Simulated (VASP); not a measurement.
# Zr2BeMo3 (P-6m2) in VASP: single point with PBE

Aim: the single point of Zr2BeMo3 with PBE.

All numbers are computed with VASP 6.6.1; they aren't measurements. Logs are shortened: lines on timing, memory, paths and dates and some standing lists are left out, and cuts for length are marked.

### 1 The cell of the first run

It takes space group P-6m2 (No. 187, hexagonal). Conventional cell: a = 4.256 Å, b = 4.256 Å, c = 6.801 Å, α = 90.00°, β = 90.00°, γ = 120.00°. Zr (site symmetry 3m) has 3 Be at 2.90 Å and 9 Mo at 2.90 to 3.08 Å and 2 Zr at 3.10 to 3.71 Å within 3.8 Å. Be (site symmetry -6m2) has 3 Mo at 2.46 Å and 6 Zr at 2.90 Å within 3.2 Å. Mo (site symmetry -6m2) has 3 Mo at 2.46 Å and 6 Zr at 3.08 Å within 3.2 Å. Within 3.2 Å of Mo (site symmetry -6m2) lie 3 Be at 2.46 Å and 6 Zr at 2.90 Å. Mo (site symmetry -6m2) has 3 Mo at 2.46 Å and 6 Zr at 3.08 Å within 3.2 Å.

The cell was generated, and may not be a known phase.

### 2 Single point, PBE

File INCAR:

```
PREC = Accurate
ENCUT = 600
EDIFF = 1E-6
ISMEAR = 0
SIGMA = 0.2
LREAL = F
LASPH = T
NELM = 120
ALGO = Normal
ISIF = 2
LWAVE = F
LCHARG = F
GGA = PE
NBANDS = 43
GGA_COMPAT = F
```

File KPOINTS:

```
Automatic mesh
0
Gamma
  5 5 2
```

File POSCAR:

```
Zr2BeMo3
1.0
    4.2559932626      0.0000000032      0.0000000000
   -2.1279966341      3.6857982821      0.0000000000
    0.0000000000      0.0000000000      6.8011524410
Zr Be Mo
2 1 3
Direct
    0.3333333333      0.6666666667      0.7276041692
    0.3333333333      0.6666666667      0.2723958308
    0.6666666667      0.3333333333      0.5000000000
    0.6666666667      0.3333333333      0.0000000000
    0.0000000000      0.0000000000      0.5000000000
    0.0000000000      0.0000000000      0.0000000000
```

Potentials or basis: VASP PAW PBE potentials, release 64 (Zr_sv, Be, Mo_sv).

Command:

```sh
$ cat potpaw_PBE.64/Zr_sv/POTCAR potpaw_PBE.64/Be/POTCAR potpaw_PBE.64/Mo_sv/POTCAR > POTCAR
$ mpirun -np 1 vasp_std > vasp.out
```

OUTCAR:

```text
PREC = Accurate
   ENCUT = 600
   EDIFF = 1E-6
   ISMEAR = 0
   LREAL = F
   LASPH = T
   NELM = 120
   ISIF = 2
   GGA = PE

 ion  position               nearest neighbor table
   1  0.333  0.667  0.728-   3 2.90   3 2.90   5 2.90   5 2.90   5 2.90   3 2.90   4 3.08   4 3.08
                             6 3.08   6 3.08   6 3.08   4 3.08   2 3.10   2 3.71
   2  0.333  0.667  0.272-   3 2.90   3 2.90   5 2.90   5 2.90   5 2.90   3 2.90   4 3.08   4 3.08
                             6 3.08   6 3.08   6 3.08   4 3.08   1 3.10   1 3.71
   3  0.667  0.333  0.500-   5 2.46   5 2.46   5 2.46   2 2.90   1 2.90   2 2.90   1 2.90   1 2.90
                             2 2.90
   4  0.667  0.333  0.000-   6 2.46   6 2.46   6 2.46   2 3.08   1 3.08   2 3.08   1 3.08   1 3.08
                             2 3.08
   5  0.000  0.000  0.500-   3 2.46   3 2.46   3 2.46   1 2.90   2 2.90   1 2.90   2 2.90   1 2.90
                             2 2.90   6 3.40   6 3.40
   6  0.000  0.000  0.000-   4 2.46   4 2.46   4 2.46   1 3.08   2 3.08   1 3.08   2 3.08   1 3.08
                             2 3.08   5 3.40   5 3.40

  LATTYP: Found a hexagonal cell.
 ALAT       =     4.2559932626
 C/A-ratio  =     1.5980176709

  Lattice vectors:

 A1 = (   4.2559932626,   0.0000000032,   0.0000000000)
 A2 = (  -2.1279966341,   3.6857982821,   0.0000000000)
 A3 = (   0.0000000000,   0.0000000000,   6.8011524410)

Analysis of symmetry for initial positions (statically):
=====================================================================
 Subroutine PRICEL returns:
 Original cell was already a primitive cell.

 Routine SETGRP: Setting up the symmetry group for a
 hexagonal supercell.

 Subroutine GETGRP returns: Found 12 space group operations
 (whereof 12 operations were pure point group operations)
 out of a pool of 24 trial point group operations.

The static configuration has the point symmetry D_3h.

Analysis of symmetry for dynamics (positions and initial velocities):
=====================================================================
 Subroutine PRICEL returns:
 Original cell was already a primitive cell.

 Routine SETGRP: Setting up the symmetry group for a
 hexagonal supercell.

 Subroutine GETGRP returns: Found 12 space group operations
 (whereof 12 operations were pure point group operations)
 out of a pool of 24 trial point group operations.

The dynamic configuration has the point symmetry D_3h.

 Subroutine INISYM returns: Found 12 space group operations
 (whereof 12 operations are pure point group operations),
 and found     1 'primitive' translations

[... 91 lines left out ...]
   IBRION =     -1    ionic relax: 0-MD 1-quasi-New 2-CG
   NFREE  =      0    steps in history (QN), initial steepest desc. (CG)
   ISIF   =      2    stress and relaxation
   ISYM   =      2    0-nonsym 1-usesym 2-fastsym
   POTIM  = 0.5000    time-step for ionic-motion
   TEBEG  =    0.0;   TEEND  =   0.0 temperature during run
   PSTRESS=    0.0 pullay stress
   NELECT =      68.0000    total number of electrons
   NUPDOWN=      -1.0000    fix difference up-down
   EMIN   =  10.00;   EMAX   =-10.00  energy-range for DOS
   EFERMI =   0.00;   METHOD = LEGACY
   ISMEAR =     0;   SIGMA  =   0.20  broadening in eV -4-tet -1-fermi 0-gaus
   EFERMI_NEDOS =   21; number of points for ismear=-14 and -15
   IALGO  =     38    algorithm
   IMIX   =      4    mixing-type and parameters
     AMIX     =   0.40;   BMIX     =  1.00
     AMIX_MAG =   1.60;   BMIX_MAG =  1.00
  volume/ion in A,a.u.               =      17.78       119.99
  Fermi-wavevector in a.u.,A,eV,Ry     =   1.408876  2.662390 27.006637  1.984932
  Thomas-Fermi vector in A             =   2.530989
   LORBIT       =      0    0 simple, 1 ext, 2 COOP (PROOUT), +10 PAW based schemes
   GGA     = PE    functional components
   LHFCALC =     F    Hartree Fock is set to
   AEXX    =    0.0000 exact exchange contribution
   IVDW    =     0    specifies the selected vdW correction
   LEPSILON=     F    determine dielectric tensor
   LRPA    =     F    only Hartree local field effects (RPA)
 non-spin polarized calculation
 Gauss-broadening in eV      SIGMA  =   0.20
  energy-cutoff  :      600.00
  volume of cell :      106.69
 maximum number of plane-waves:      3592
 NGX is ok and might be reduce to    36

 number of electron      68.0000010 magnetization

 Free energy of the ion-electron system (eV)
  ---------------------------------------------------
  ext. energy  EPLUGINS =         0.00000000
  ---------------------------------------------------
  free energy    TOTEN  =       -51.36807630 eV

  energy without entropy =      -51.19221641  energy(sigma->0) =      -51.28014635

 E-fermi :   9.5294     XC(G=0): -11.8130

 val. band max:        9.5045855633   @ k =   0.4000  -0.0000   0.0000
 cond. band min:       9.5484170504   @ k =   0.4000   0.2000   0.5000
 fundamental gap:      0.0438314871
 Fermi energy:         9.5293530410

 k-point     1 :       0.0000    0.0000    0.0000
  band No.  band energies     occupation
      1     -51.3113      2.00000
      2     -50.7674      2.00000
      3     -50.5778      2.00000
      4     -39.0825      2.00000
      5     -39.0464      2.00000
      6     -25.9895      2.00000
[... 449 lines left out ...]
     42      12.4069      0.00000
     43      12.6249      0.00000

------------------------ aborting loop because EDIFF is reached ----------------------------------------

  FORCE on cell =-STRESS in cart. coord.  units (eV):
  Direction    XX          YY          ZZ          XY          YZ          ZX
  --------------------------------------------------------------------------------------
  -------------------------------------------------------------------------------------
  Total        0.4809632      0.4809632      0.3053739     -0.0000000     -0.0000000     -0.0000000
  in kB        7.2228312      7.2228312      4.5859307     -0.0000000     -0.0000000     -0.0000000
  external PRESSURE =       6.3438644 kB  Pullay stress =       0.0000000 kB

 VOLUME and BASIS-vectors are now :
 -----------------------------------------------------------------------------
  energy-cutoff  :      600.00
  volume of cell :      106.69
      direct lattice vectors                 reciprocal lattice vectors
     4.255993263  0.000000003  0.000000000     0.234962778  0.135655823  0.000000000
    -2.127996634  3.685798282  0.000000000    -0.000000000  0.271311646  0.000000000
     0.000000000  0.000000000  6.801152441     0.000000000  0.000000000  0.147033905

 POSITION                                       TOTAL-FORCE (eV/Angst)
 -----------------------------------------------------------------------------------
     -0.00000      2.45720      4.94855         0.000000      0.000000     -0.025278
     -0.00000      2.45720      1.85261         0.000000      0.000000      0.025278
      2.12800      1.22860      3.40058        -0.000000      0.000000      0.000000
      2.12800      1.22860      0.00000        -0.000000      0.000000      0.000000
      0.00000      0.00000      3.40058         0.000000      0.000000      0.000000
      0.00000      0.00000      0.00000         0.000000     -0.000000      0.000000
 -----------------------------------------------------------------------------------
    total drift:                                0.000000     -0.000000      0.000000

  FREE ENERGIE OF THE ION-ELECTRON SYSTEM (eV)
  ---------------------------------------------------
  free  energy   TOTEN  =       -51.3680762977 eV

  energy  without entropy=      -51.1922164095  energy(sigma->0) =      -51.28014635
```

stdout:

```text
POSCAR found type information on POSCAR ZrBeMo
 POSCAR found :  3 types and       6 ions
 scaLAPACK will be used
 LDA part: xc-table for (Slater+PW92), standard interpolation
 POSCAR, INCAR and KPOINTS ok, starting setup
 FFT: planning ... GRIDC
 FFT: planning ... GRID_SOFT
 FFT: planning ... GRID
 WAVECAR not read
 entering main loop
```

It took 1.9 min on 1 thread of Intel Xeon 8481C, shared host; peak memory 0.27 GiB.

What came out:

```yaml
Free_energy: -51.3681 eV
Pressure: 0.6 GPa
Largest_force: 0.025 eV/Å
Band_gap_on_the_k_mesh: zero (bands 34 and 35 overlap by 0.17 eV)
```

Forces on the atoms (eV/Å):
```
Zr   0.000  0.000 -0.025
Zr   0.000  0.000  0.025
Be   0.000  0.000  0.000
Mo   0.000  0.000  0.000
Mo   0.000  0.000  0.000
Mo   0.000  0.000  0.000
```

Levels at points of the mesh, in eV from the Fermi level:
```tsv
k point	band 30	band 31	band 32	band 33	band 34	band 35	band 36	band 37	band 38	band 39
(0.00, 0.00, 0.00)	-1.65	-0.51	-0.51	-0.22	-0.22	0.45	0.45	0.65	0.65	0.85
(0.00, 0.00, 0.50)	-2.08	-1.51	-1.51	-0.17	-0.17	0.55	0.55	1.16	1.99	2.00
```

Caveat: the k points lie up to 0.46 Å⁻¹ apart.

The gap in the log of VASP goes by the Fermi energy; the results here count the filled bands.